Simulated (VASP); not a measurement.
# B3C2 (P-6m2) in VASP: relaxation of cell and atoms with PBE

Aim: the relaxation of cell and atoms of B3C2 with PBE.

All numbers are computed with VASP 6.6.1; they aren't measurements. Logs are shortened: lines on timing, memory, paths and dates and some standing lists are left out, and cuts for length are marked.

### Step 1. The cell of the first run

It takes space group P-6m2 (No. 187, hexagonal). Conventional cell: a = 3.509 Å, b = 3.509 Å, c = 4.309 Å, α = 90.00°, β = 90.00°, γ = 120.00°. B (site symmetry 3m) has 5 B at 2.11 to 2.30 Å and 6 C at 2.29 to 2.30 Å within 2.8 Å. B (site symmetry -6m2) has 5 C at 2.03 to 2.15 Å and 6 B at 2.30 Å within 2.7 Å. Within 3.0 Å of C (site symmetry -6m2) lie 8 B at 2.15 to 2.29 Å and 6 C at 2.96 Å. Within 2.7 Å of C (site symmetry -6m2) lie 9 B at 2.03 to 2.30 Å.

The cell was generated, and may not be a known phase.

### Step 2. Relaxation of cell and atoms, PBE

INCAR reads:

```
SYSTEM = B3C2
PREC = Accurate ; ENCUT = 600
EDIFF = 1E-7 ; ISMEAR = 0
SIGMA = 0.2 ; LREAL = .False.
LASPH = .True. ; NELM = 120
ALGO = Normal ; ISIF = 3
LWAVE = .False. ; LCHARG = .False.
GGA = PE ; IBRION = 2
NSW = 36 ; EDIFFG = -0.08
GGA_COMPAT = .False. ; NELMIN = 4
```

KPOINTS reads:

```
Automatic mesh
0
Gamma
  5 5 4
  0 0 0
```

POSCAR reads:

```
B3C2
1.0
    3.5088326800      0.0000000000      0.0000000000
   -1.7544163400      3.0387382400      0.0000000000
    0.0000000000      0.0000000000      4.3087193900
B C
3 2
Direct
    0.0000000000      0.0000000000      0.7454000100
    0.0000000000      0.0000000000      0.2545999900
    0.6666666700      0.3333333300      0.0000000000
    0.6666666700      0.3333333300      0.5000000000
    0.3333333300      0.6666666700      0.0000000000
```

Potentials or basis: VASP PAW PBE potentials, release 64 (B, C).

Run with:

```
> cat potpaw_PBE.64/B/POTCAR potpaw_PBE.64/C/POTCAR > POTCAR
> mpirun -np 1 vasp_std > vasp.out
```

OUTCAR:

```text
SYSTEM = B3C2
   PREC = Accurate
   ENCUT = 600
   EDIFF = 1E-7
   ISMEAR = 0
   LREAL = .False.
   LASPH = .True.
   NELM = 120
   ISIF = 3
   GGA = PE
   IBRION = 2
   NSW = 36
   EDIFFG = -0.08
   NELMIN = 4

 ion  position               nearest neighbor table
   1  0.000  0.000  0.745-   2 2.11
   2  0.000  0.000  0.255-   1 2.11
   3  0.667  0.333  0.000-   5 2.03   5 2.03   5 2.03
   4  0.667  0.333  0.500-
   5  0.333  0.667  0.000-   3 2.03   3 2.03   3 2.03

  LATTYP: Found a hexagonal cell.
 ALAT       =     3.5088326800
 C/A-ratio  =     1.2279637654

  Lattice vectors:

 A1 = (   3.5088326800,   0.0000000000,   0.0000000000)
 A2 = (  -1.7544163400,   3.0387382400,   0.0000000000)
 A3 = (   0.0000000000,   0.0000000000,   4.3087193900)

Analysis of symmetry for initial positions (statically):
=====================================================================
 Subroutine PRICEL returns:
 Original cell was already a primitive cell.

 Routine SETGRP: Setting up the symmetry group for a
 hexagonal supercell.

 Subroutine GETGRP returns: Found 12 space group operations
 (whereof 12 operations were pure point group operations)
 out of a pool of 24 trial point group operations.

The static configuration has the point symmetry D_3h.

Analysis of symmetry for dynamics (positions and initial velocities):
=====================================================================
 Subroutine PRICEL returns:
 Original cell was already a primitive cell.

 Routine SETGRP: Setting up the symmetry group for a
 hexagonal supercell.

 Subroutine GETGRP returns: Found 12 space group operations
 (whereof 12 operations were pure point group operations)
 out of a pool of 24 trial point group operations.

The dynamic configuration has the point symmetry D_3h.

 Subroutine INISYM returns: Found 12 space group operations
 (whereof 12 operations are pure point group operations),
 and found     1 'primitive' translations

----------------------------------------------------------------------------------------

                                     Primitive cell

  volume of cell :      45.9414

  direct lattice vectors                    reciprocal lattice vectors
     3.508832680  0.000000000  0.000000000     0.284995066  0.164541978  0.000000000
    -1.754416340  3.038738240  0.000000000     0.000000000  0.329083956  0.000000000
     0.000000000  0.000000000  4.308719390     0.000000000  0.000000000  0.232087521

  length of vectors
     3.508832680  3.508832681  4.308719390     0.329083956  0.329083956  0.232087521

  position of ions in fractional coordinates (direct lattice)
     0.000000000  0.000000000  0.745400010
     0.000000000  0.000000000  0.254599990
     0.666666670  0.333333330  0.000000000
     0.666666670  0.333333330  0.500000000
[... 110 lines left out ...]

--------------------------------------- Ionic step        1  -------------------------------------------

 number of electron      17.0000000 magnetization

 Free energy of the ion-electron system (eV)
  ---------------------------------------------------
  ext. energy  EPLUGINS =         0.00000000
  ---------------------------------------------------
  free energy    TOTEN  =       -25.10890177 eV

  energy without entropy =      -25.07922657  energy(sigma->0) =      -25.09406417

------------------------ aborting loop because EDIFF is reached ----------------------------------------

  FORCE on cell =-STRESS in cart. coord.  units (eV):
  Direction    XX          YY          ZZ          XY          YZ          ZX
  --------------------------------------------------------------------------------------
  -------------------------------------------------------------------------------------
  Total      -11.3329157    -11.3329157    -11.7495348      0.0000000      0.0000000      0.0000000
  in kB     -395.2283414   -395.2283418   -409.7576700      0.0000000      0.0000000      0.0000000
  external PRESSURE =    -400.0714511 kB  Pullay stress =       0.0000000 kB
[... 98 lines left out ...]
  FREE ENERGIE OF THE ION-ELECTRON SYSTEM (eV)
  ---------------------------------------------------
  free  energy   TOTEN  =       -27.7977047085 eV

  energy  without entropy=      -27.7627603669  energy(sigma->0) =      -27.78023254

 E-fermi :  10.3714     XC(G=0): -13.0315

 val. band max:       10.2425751503   @ k =   0.4000   0.2000   0.5000
 cond. band min:      10.4308581110   @ k =   0.4000   0.0000   0.5000
 fundamental gap:      0.1882829607
 Fermi energy:        10.3713947695

 k-point     1 :       0.0000    0.0000    0.0000
  band No.  band energies     occupation
      1     -10.3850      2.00000
      2      -6.9240      2.00000
      3      -3.1757      2.00000
      4       7.1929      2.00000
      5       7.8580      2.00000
      6       7.8580      2.00000
      7       8.4004      2.00000
      8       8.4004      2.00000
      9      10.0540      1.97520
     10      15.5950      0.00000
     11      15.5950      0.00000
     12      18.2260      0.00000
[... 196 lines left out ...]
 k-point    15 :       0.4000    0.2000    0.5000
  band No.  band energies     occupation
      1      -4.2049      2.00000
      2      -3.0719      2.00000
      3      -2.8337      2.00000
      4      -1.3456      2.00000
      5       1.3533      2.00000
      6       1.9749      2.00000
      7       5.5389      2.00000
      8       7.5461      2.00000
      9       8.5384      2.00000
     10      10.2426      1.63765
     11      12.5949      0.00000
     12      13.0926      0.00000

[... ionic steps 4 to 26 ...]

--------------------------------------- Ionic step       27  -------------------------------------------

 number of electron      17.0000000 magnetization

------------------------ aborting loop because EDIFF is reached ----------------------------------------
[... 73 lines left out ...]
--------------------------------------- Ionic step       29  -------------------------------------------

 number of electron      17.0000000 magnetization

 Free energy of the ion-electron system (eV)
  ---------------------------------------------------
  ext. energy  EPLUGINS =         0.00000000
  ---------------------------------------------------
  free energy    TOTEN  =       -33.55150576 eV

  energy without entropy =      -33.53182895  energy(sigma->0) =      -33.54166736

 E-fermi :   7.4277     XC(G=0): -12.2039

 val. band max:        7.3434351738   @ k =   0.4000   0.2000   0.2500
 cond. band min:       8.0462260840   @ k =   0.4000   0.0000   0.5000
 fundamental gap:      0.7027909102
 Fermi energy:         7.4277190596

 k-point     1 :       0.0000    0.0000    0.0000
  band No.  band energies     occupation
      1     -11.3559      2.00000
      2      -7.7895      2.00000
      3      -3.7169      2.00000
      4       4.3853      2.00000
      5       5.5612      2.00000
      6       5.5612      2.00000
      7       6.1329      2.00000
      8       7.0932      1.98199
      9       7.0932      1.98199
     10      13.3773      0.00000
     11      13.3773      0.00000
     12      14.2984      0.00000
[... 240 lines left out ...]
  FREE ENERGIE OF THE ION-ELECTRON SYSTEM (eV)
  ---------------------------------------------------
  free  energy   TOTEN  =       -33.5515057590 eV

  energy  without entropy=      -33.5318289549  energy(sigma->0) =      -33.54166736

 reached required accuracy - stopping structural energy minimisation
```

OSZICAR:

```text
N       E                     dE             d eps       ncg     rms          rms(c)
DAV:   1     0.388132164647E+02    0.38813E+02   -0.83633E+03   360   0.138E+03
DAV:   2    -0.206797909715E+02   -0.59493E+02   -0.55574E+02   444   0.200E+02
DAV:   3    -0.252614552456E+02   -0.45817E+01   -0.43782E+01   552   0.466E+01
[... 284 lines left out ...]
DAV:   2    -0.335516774061E+02    0.50094E-03   -0.24609E-03   456   0.449E-01    0.715E-02
DAV:   3    -0.335515216232E+02    0.15578E-03   -0.32882E-04   416   0.146E-01    0.275E-02
DAV:   4    -0.335515061678E+02    0.15455E-04   -0.49082E-05   464   0.583E-02    0.816E-03
DAV:   5    -0.335515056987E+02    0.46908E-06   -0.47030E-06   428   0.184E-02    0.215E-03
DAV:   6    -0.335515057590E+02   -0.60250E-07   -0.33251E-07   348   0.525E-03
  29 F= -.33551506E+02 E0= -.33541667E+02  d E =-.300552E-02
```

CONTCAR:

```text
B3C2
   1.00000000000000
     2.6596988504754759    0.0000000000000000    0.0000000000000000
    -1.3298494252377380    2.3033667713865240   -0.0000000000000000
     0.0000000000000000   -0.0000000000000000    5.6048239913957012
  B               C
     3     2
Direct
     0.0000000000000000    0.0000000000000000    0.6479879382870868
     0.0000000000000000    0.0000000000000000    0.3520120617129131
     0.6666666699999979    0.3333333300000021    0.0000000000000000
     0.6666666699999979    0.3333333300000021    0.5000000000000000
     0.3333333300000021    0.6666666699999979    0.0000000000000000

  0.00000000E+00  0.00000000E+00  0.00000000E+00
  0.00000000E+00  0.00000000E+00  0.00000000E+00
  0.00000000E+00  0.00000000E+00  0.00000000E+00
  0.00000000E+00  0.00000000E+00  0.00000000E+00
  0.00000000E+00  0.00000000E+00  0.00000000E+00
```

It took 4.3 min on 1 thread of Intel Xeon 8481C, shared host; peak memory 0.17 GiB.

Results:

```yaml
Free_energy: -33.5515 eV
Relaxed_volume: 6.87 Å³/atom
Relaxed_cell: a = 2.660 Å, b = 2.660 Å, c = 5.605 Å, α = 90.00°, β = 90.00°, γ = 120.00°
Space_group_after_relaxing_to_0.1_Å: P-6m2 (No. 187)
Pressure_after_relaxing: 0.8 GPa
Largest_force_after_relaxing: 0.047 eV/Å
Band_gap_on_the_k_mesh: zero (an odd number of electrons rules out a gap without spin polarisation)
```

Forces in eV/Å, atoms in the order of the input:
```
B    0.000  0.000 -0.047
B    0.000  0.000  0.047
B    0.000  0.000  0.000
C    0.000  0.000  0.000
C    0.000  0.000  0.000
```

Final structure:
```
B C
1.0
     2.65970    0.00000    0.00000
    -1.32985    2.30337    0.00000
     0.00000    0.00000    5.60482
B C
3 2
Direct
  0.00000 0.00000 0.64799
  0.00000 0.00000 0.35201
  0.66667 0.33333 0.00000
  0.66667 0.33333 0.50000
  0.33333 0.66667 0.00000
```

Caveat: the k points lie up to 0.55 Å⁻¹ apart in the final cell, too coarse for converged energies and pressures of a metal; the volume moved by over 15 % at a fixed basis, so the end points are rough; an odd number of electrons without spin polarisation forces a metal; a magnetic or distorted state may lie lower; the relaxation stopped at a loose force limit of 0.08 eV/Å, so its end isn't a converged minimum.

The gap in the log of VASP goes by the Fermi energy; the results here count the filled bands.